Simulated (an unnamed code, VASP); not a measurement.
**Ge in VASP and in the unnamed code**

File INCAR:

```
PREC = Accurate
ENCUT = 520
EDIFF = 1E-6
ISMEAR = 0
SIGMA = 0.1
LREAL = F
LASPH = T
NELM = 80
ALGO = Normal
ISIF = 2
LWAVE = F
LCHARG = F
LDIPOL = T
IDIPOL = 3
DIPOL = 0.5 0.5 0.500
GGA = PE
IVDW = 12
NBANDS = 21
```

File KPOINTS:

```
Automatic mesh
0
Gamma
  12 12 1
```

POSCAR

```
Ge
1.0
    4.1590000000      0.0000000000      0.0000000000
   -2.0795000000      3.6017996543      0.0000000000
    0.0000000000      0.0000000000     28.0000000000
Ge
2
Direct
    0.3333333333      0.6666666667      0.5130892857
    0.6666666667      0.3333333333      0.4869107143
```

Input for the unnamed code:

```yaml
crystal:
  lattice:
    - [4.159, 0.0, 0.0]
    - [-2.0795, 3.6017996543, 0.0]
    - [0.0, 0.0, 28.0]
  atoms:
    - { symbol: Ge, position: [0.3333333333, 0.6666666667, 0.5130892857] }
    - { symbol: Ge, position: [0.6666666667, 0.3333333333, 0.4869107143] }
  periodic: [true, true, false]
basis:
  ecutwfc: 420
kpoints:
  mp_grid: { grid: [12, 12, 1] }
hamiltonian:
  xc: pbe
  pseudopotentials: { kind: paw, paw: { folder: soft_1 } }
  dispersion: d3bj
scf:
  occupations: { method: gaussian, width: 0.1 }
output:
  forces: true
  stress: true
  eigenvalues: true
```

Alike in both runs: task single point; functional PBE; dispersion D3(BJ); k mesh 12 × 12 × 1; occupations gaussian, width 0.1 eV; no spin polarisation.

|  | VASP | unnamed code |
| --- | --- | --- |
| version | VASP 6.6.1 | unnamed code |
| potentials or method | VASP PAW PBE potentials, release 64 (Ge_d) | scalar-relativistic, plane waves, PAW |
| plane-wave cutoff (eV) | 520 | 420 |
| valence electrons in the cell | 28 | 28 |

|  | VASP | unnamed code | unnamed code less VASP |
| --- | --- | --- | --- |
| gap on the k mesh at the Fermi level (eV) | none | none | - |
| rms of the force components (eV/Å) | 0.183 | 0.185 | +0.0020 |

Atom by atom the forces differ by 0.002 eV/Å (rms over components). A gap of «none» marks a metal or a gap that the smearing closes.

How long it took:

|  | VASP | unnamed code |
| --- | --- | --- |
| wall time | not given | 16 s |
| run on | 1 core | 1 thread |
| processor | Intel Xeon 8259CL | Arm Neoverse N1 |
| launch command | `mpirun -np 1 vasp_std > vasp.out` | `dft run input.yaml --threads 1 --pin off --max-ram 3072MiB --backend cpu --events-out ev --progress --plain --runs-dir out` |

Each time is that of a single run on a shared host, so it is rough. A time includes anything else that the run computed. The unnamed code was a development build.
